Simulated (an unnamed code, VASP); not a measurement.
# One calculation of Li2ScS2, two programs

INCAR

```
SYSTEM = Li2ScS2
PREC = Accurate
ENCUT = 600
EDIFF = 1E-7
ISMEAR = 0
SIGMA = 0.2
LREAL = .FALSE.
LASPH = .TRUE.
NELM = 60
ALGO = Normal
ISIF = 3
LWAVE = .FALSE.
LCHARG = .FALSE.
GGA = PE
IBRION = 2
NSW = 36
EDIFFG = -0.08
```

Contents of KPOINTS:

```
Automatic mesh
0
G
  5 5 5
  0 0 0
```

POSCAR

```
Li2ScS2
1.0
    2.0626186200      1.1908534100      5.9686338500
   -2.0626186200      1.1908534100      5.9686338500
    0.0000000000     -2.3817068300      5.9686338500
Li Sc S
2 1 2
Direct
    0.3225500900      0.3225500900      0.3225500900
    0.6774499100      0.6774499100      0.6774499100
    0.5000000000      0.5000000000      0.5000000000
    0.2097479700      0.2097479700      0.2097479700
    0.7902520300      0.7902520300      0.7902520300
```

Input for the unnamed code:

```yaml
crystal:
  lattice:
    - [2.06261862, 1.19085341, 5.96863385]
    - [-2.06261862, 1.19085341, 5.96863385]
    - [0.0, -2.38170683, 5.96863385]
  atoms:
    - { symbol: Li, position: [0.32255009, 0.32255009, 0.32255009] }
    - { symbol: Li, position: [0.67744991, 0.67744991, 0.67744991] }
    - { symbol: Sc, position: [0.5, 0.5, 0.5] }
    - { symbol: S, position: [0.20974797, 0.20974797, 0.20974797] }
    - { symbol: S, position: [0.79025203, 0.79025203, 0.79025203] }
basis:
  ecutwfc: 420
kpoints:
  mp_grid: { grid: [5, 5, 5] }
hamiltonian:
  xc: pbe
scf:
  occupations: { method: gaussian, width: 0.2 }
  lower_state_search: "off"
output:
  forces: true
  stress: true
  eigenvalues: true
relax:
  adjacent_minimum: "off"
  f_tol: 0.08
  max_steps: 16
  cell: { stress_tol: 0.8 }
```

Alike in both runs: task relaxation of cell and atoms; functional PBE; k mesh 5 × 5 × 5; occupations gaussian, width 0.2 eV; no spin polarisation.

|  | VASP | unnamed code |
| --- | --- | --- |
| version | VASP 6.6.1 | unnamed code |
| potentials or method | VASP PAW PBE potentials, release 64 (Li_sv, Sc_sv, S) | scalar-relativistic, plane waves, PAW |
| plane-wave cutoff (eV) | 600 | 420 |
| valence electrons in the cell | 29 | 29 |

|  | VASP | unnamed code | unnamed code less VASP |
| --- | --- | --- | --- |
| gap on the k mesh at the Fermi level, each at its own relaxed structure (eV) | none | none | - |
| relaxed volume (Å³/atom) | 16.25 | 16.31 | +0.063 |
| relaxed length of the cell vector where the two differ most in proportion (Å) | 7.213 | 7.251 | +0.0387 |

A gap of «none» marks a metal or a gap that the smearing closes.

Noted on VASP's run: the cutoff is under 1.25 times that of the potentials, so the pressure is a little rough.

How long it took:

|  | unnamed code | VASP |
| --- | --- | --- |
| wall time | 17 s | not given |
| run on | 1 thread | 1 core |
| processor | Intel Xeon Platinum 8375C (Ice Lake) | Intel Xeon Platinum 8488C (Sapphire Rapids) |
| launch command | `dft run input.yaml --threads 1 --pin off --max-ram 2560MiB --backend cpu --events-out ev --progress --plain --runs-dir out` | `mpirun -np 1 vasp_std > vasp.out` |

Each run was timed once on a shared host, so it is rough. The unnamed code's time covers its whole relaxation, of 10 steps. The unnamed code was a development build.
